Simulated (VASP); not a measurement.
# Ca (I4/mmm) in VASP: single point with PBEsol

Aim: the single point of Ca with PBEsol.

All numbers are computed with VASP 6.6.1; they aren't measurements. Logs are shortened: lines on timing, memory, paths and dates and some standing lists are left out, and cuts for length are marked.

**1. The cell of the first run**

The structure is tetragonal, space group I4/mmm (No. 139). Conventional cell: a = 4.570 Å, b = 4.570 Å, c = 4.306 Å, α = 90.00°, β = 90.00°, γ = 90.00°. Ca (site symmetry 4/mmm) has 14 Ca at 3.88 to 4.57 Å within 5.1 Å.

**2. Single point, PBEsol**

The input, INCAR:

```
SYSTEM = Ca
ALGO     = Normal         ! electronic algorithm
EDIFF    = 1E-6           ! SCF threshold, eV
ENCUT    = 500            ! plane-wave cutoff, eV
GGA      = PS             ! functional
GGA_COMPAT= .False.      
ISIF     = 2              ! what is computed and relaxed
ISMEAR   = 1              ! smearing method
LASPH    = .True.         ! aspherical terms in the spheres
LCHARG   = .False.        ! write CHGCAR
LREAL    = .False.        ! projectors in reciprocal space
LWAVE    = .False.        ! write WAVECAR
NBANDS   = 11             ! bands
NELM     = 120            ! most SCF steps
PREC     = Accurate       ! precision mode
SIGMA    = 0.1            ! smearing width, eV
```

The input, KPOINTS:

```
k-points
0
Gamma
  11 11 11
  0 0 0
```

The input, POSCAR:

```
Ca
1.0
   -2.2848000000      2.2848000000      2.1530180700
    2.2848000000     -2.2848000000      2.1530180700
    2.2848000000      2.2848000000     -2.1530180700
Ca
1
Direct
    0.0000000000      0.0000000000      0.0000000000
```

Potentials or basis: VASP PAW PBE potentials, release 64 (Ca_sv).

Run with:

```console
$ cat potpaw_PBE.64/Ca_sv/POTCAR > POTCAR
$ mpirun -np 1 vasp_std > vasp.out
```

OUTCAR:

```text
SYSTEM = Ca
   EDIFF = 1E-6
   ENCUT = 500
   GGA = PS
   ISIF = 2
   ISMEAR = 1
   LASPH = .True.
   LREAL = .False.
   NELM = 120
   PREC = Accurate

 ion  position               nearest neighbor table
   1  0.000  0.000  0.000-

  LATTYP: Found a body centered tetragonal cell.
 ALAT       =     4.5696000000
 C/A-ratio  =     0.9423223346

  Lattice vectors:

 A1 = (  -2.2848000000,   2.2848000000,   2.1530180700)
 A2 = (   2.2848000000,  -2.2848000000,   2.1530180700)
 A3 = (   2.2848000000,   2.2848000000,  -2.1530180700)

Analysis of symmetry for initial positions (statically):
=====================================================================
 Subroutine PRICEL returns:
 Original cell was already a primitive cell.

 Routine SETGRP: Setting up the symmetry group for a
 body centered tetragonal supercell.

 Subroutine GETGRP returns: Found 16 space group operations
 (whereof 16 operations were pure point group operations)
 out of a pool of 16 trial point group operations.

The static configuration has the point symmetry D_4h.

Analysis of symmetry for dynamics (positions and initial velocities):
=====================================================================
 Subroutine PRICEL returns:
 Original cell was already a primitive cell.

 Routine SETGRP: Setting up the symmetry group for a
 body centered tetragonal supercell.

 Subroutine GETGRP returns: Found 16 space group operations
 (whereof 16 operations were pure point group operations)
 out of a pool of 16 trial point group operations.

The dynamic configuration has the point symmetry D_4h.

 Subroutine INISYM returns: Found 16 space group operations
 (whereof 16 operations are pure point group operations),
 and found     1 'primitive' translations

----------------------------------------------------------------------------------------

                                     Primitive cell

  volume of cell :      44.9577

  direct lattice vectors                    reciprocal lattice vectors
    -2.284800000  2.284800000  2.153018070     0.000000000  0.218837535  0.232232143
     2.284800000 -2.284800000  2.153018070     0.218837535  0.000000000  0.232232143
     2.284800000  2.284800000 -2.153018070     0.218837535  0.218837535  0.000000000

  length of vectors
     3.882796530  3.882796530  3.882796530     0.319095025  0.319095025  0.309483010

  position of ions in fractional coordinates (direct lattice)
     0.000000000  0.000000000  0.000000000

  ion indices of the primitive-cell ions
   primitive index   ion index
[... 80 lines left out ...]
   ISYM   =      2    0-nonsym 1-usesym 2-fastsym
   POTIM  = 0.5000    time-step for ionic-motion
   TEBEG  =    0.0;   TEEND  =   0.0 temperature during run
   PSTRESS=    0.0 pullay stress
   NELECT =      10.0000    total number of electrons
   NUPDOWN=      -1.0000    fix difference up-down
   EMIN   =  10.00;   EMAX   =-10.00  energy-range for DOS
   EFERMI =   0.00;   METHOD = LEGACY
   ISMEAR =     1;   SIGMA  =   0.10  broadening in eV -4-tet -1-fermi 0-gaus
   EFERMI_NEDOS =   21; number of points for ismear=-14 and -15
   IALGO  =     38    algorithm
   IMIX   =      4    mixing-type and parameters
     AMIX     =   0.40;   BMIX     =  1.00
     AMIX_MAG =   1.60;   BMIX_MAG =  1.00
  volume/ion in A,a.u.               =      44.96       303.39
  Fermi-wavevector in a.u.,A,eV,Ry     =   0.991913  1.874443 13.386649  0.983891
  Thomas-Fermi vector in A             =   2.123688
   LORBIT       =      0    0 simple, 1 ext, 2 COOP (PROOUT), +10 PAW based schemes
   GGA     = PS    functional components
   LHFCALC =     F    Hartree Fock is set to
   AEXX    =    0.0000 exact exchange contribution
   IVDW    =     0    specifies the selected vdW correction
   LEPSILON=     F    determine dielectric tensor
   LRPA    =     F    only Hartree local field effects (RPA)
 non-spin polarized calculation
 Methfessel and Paxton  Order N= 1 SIGMA  =   0.10
  energy-cutoff  :      500.00
  volume of cell :       44.96
 maximum number of plane-waves:      1168
   NGX = 15   NGY = 15   NGZ = 15

 number of electron      10.0000000 magnetization

 Free energy of the ion-electron system (eV)
  ---------------------------------------------------
  ext. energy  EPLUGINS =         0.00000000
  ---------------------------------------------------
  free energy    TOTEN  =        -2.09550712 eV

  energy without entropy =       -2.09560230  energy(sigma->0) =       -2.09553885

 E-fermi :   1.7025     XC(G=0):  -7.6122

 val. band max:        1.6998742923   @ k =   0.4545   0.0909   0.0000
 cond. band min:       1.7144553829   @ k =  -0.4545   0.4545   0.0909
 fundamental gap:      0.0145810906
 Fermi energy:         1.7024948342

 k-point     1 :       0.0000    0.0000    0.0000
  band No.  band energies     occupation
      1     -40.3463      2.00000
      2     -21.3493      2.00000
      3     -21.3395      2.00000
      4     -21.3395      2.00000
      5      -2.2655      2.00000
      6       3.7208      0.00000
      7       3.9820      0.00000
      8       3.9820      0.00000
      9       4.7081      0.00000
     10       5.0350      0.00000
     11      11.3739      0.00000
[... 309 lines left out ...]
 k-point    24 :      -0.1818    0.1818    0.0000
  band No.  band energies     occupation
      1     -40.3432      2.00000
      2     -21.3730      2.00000
      3     -21.3594      2.00000
      4     -21.3385      2.00000
      5      -1.7304      2.00000
      6       3.4354     -0.00000
      7       3.7297      0.00000
      8       4.3784      0.00000
      9       4.5048      0.00000
     10       5.0023      0.00000
     11       9.8809      0.00000

 [... further k-points ...]

------------------------ aborting loop because EDIFF is reached ----------------------------------------

  FORCE on cell =-STRESS in cart. coord.  units (eV):
  Direction    XX          YY          ZZ          XY          YZ          ZX
  --------------------------------------------------------------------------------------
  -------------------------------------------------------------------------------------
  Total       -0.4249206     -0.4249206     -0.4548619      0.0000000      0.0000000      0.0000000
  in kB      -15.1430824    -15.1430824    -16.2101143      0.0000000      0.0000000      0.0000000
  external PRESSURE =     -15.4987597 kB  Pullay stress =       0.0000000 kB

 VOLUME and BASIS-vectors are now :
 -----------------------------------------------------------------------------
  energy-cutoff  :      500.00
  volume of cell :       44.96
      direct lattice vectors                 reciprocal lattice vectors
    -2.284800000  2.284800000  2.153018070     0.000000000  0.218837535  0.232232143
     2.284800000 -2.284800000  2.153018070     0.218837535  0.000000000  0.232232143
     2.284800000  2.284800000 -2.153018070     0.218837535  0.218837535  0.000000000

 POSITION                                       TOTAL-FORCE (eV/Angst)
 -----------------------------------------------------------------------------------
      0.00000      0.00000      0.00000        -0.000000      0.000000      0.000000
 -----------------------------------------------------------------------------------
    total drift:                                0.000000     -0.000000     -0.000000

  FREE ENERGIE OF THE ION-ELECTRON SYSTEM (eV)
  ---------------------------------------------------
  free  energy   TOTEN  =        -2.0955071244 eV

  energy  without entropy=       -2.0956022997  energy(sigma->0) =       -2.09553885
```

OSZICAR:

```text
N       E                     dE             d eps       ncg     rms          rms(c)
DAV:   1     0.636201628997E+02    0.63620E+02   -0.48501E+03  2772   0.791E+02
DAV:   2    -0.536493553445E+00   -0.64157E+02   -0.63582E+02  3051   0.203E+02
DAV:   3    -0.201814458658E+01   -0.14817E+01   -0.14643E+01  4027   0.298E+01
DAV:   4    -0.209817432435E+01   -0.80030E-01   -0.79812E-01  3769   0.563E+00
DAV:   5    -0.209947866834E+01   -0.13043E-02   -0.13042E-02  3807   0.630E-01    0.232E+00
DAV:   6    -0.209673287301E+01    0.27458E-02   -0.75385E-03  3338   0.101E+00    0.139E+00
DAV:   7    -0.209563089896E+01    0.11020E-02   -0.14196E-02  2942   0.145E+00    0.840E-02
DAV:   8    -0.209549597183E+01    0.13493E-03   -0.96130E-04  3542   0.267E-01    0.187E-02
DAV:   9    -0.209550646662E+01   -0.10495E-04   -0.72209E-05  3610   0.722E-02    0.650E-03
DAV:  10    -0.209550778062E+01   -0.13140E-05   -0.54391E-06  4155   0.201E-02    0.143E-03
DAV:  11    -0.209550712441E+01    0.65621E-06   -0.28854E-07  1887   0.625E-03
   1 F= -.20955071E+01 E0= -.20955388E+01  d E =0.951752E-04
```

stdout:

```text
POSCAR found type information on POSCAR Ca
 POSCAR found :  1 types and       1 ions
 scaLAPACK will be used
 -----------------------------------------------------------------------------
|                                                                             |
|                                                                             |
|     You enforced a specific xc type in the INCAR file but a different       |
|     I HOPE YOU KNOW WHAT YOU ARE DOING!                                     |
|                                                                             |
 -----------------------------------------------------------------------------

 LDA part: xc-table for (Slater+PW92), standard interpolation
 POSCAR, INCAR and KPOINTS ok, starting setup
 FFT: planning ... GRIDC
 FFT: planning ... GRID_SOFT
 FFT: planning ... GRID
 WAVECAR not read
 entering main loop
```

It took 32 s on 1 thread of Intel Xeon 8481C, shared host; peak memory 0.19 GiB.

Results:

```
Free energy            : -2.0955 eV
Pressure               : -1.5 GPa
Band gap on the k mesh : zero (bands 5 and 6 overlap by 0.40 eV)
```

Stress tensor (GPa, compression positive):
```
-1.51  0.00  0.00
 0.00 -1.51  0.00
 0.00  0.00 -1.62
```

Levels at points of the mesh, in eV from the Fermi level:
```tsv
k point	band 2	band 3	band 4	band 5	band 6	band 7	band 8	band 9
(0.00, 0.00, 0.00)	-23.05	-23.04	-23.04	-3.97	2.02	2.28	2.28	3.01
```

Caveat: the PAW data sets were made with another functional, which shifts forces and pressure a little.
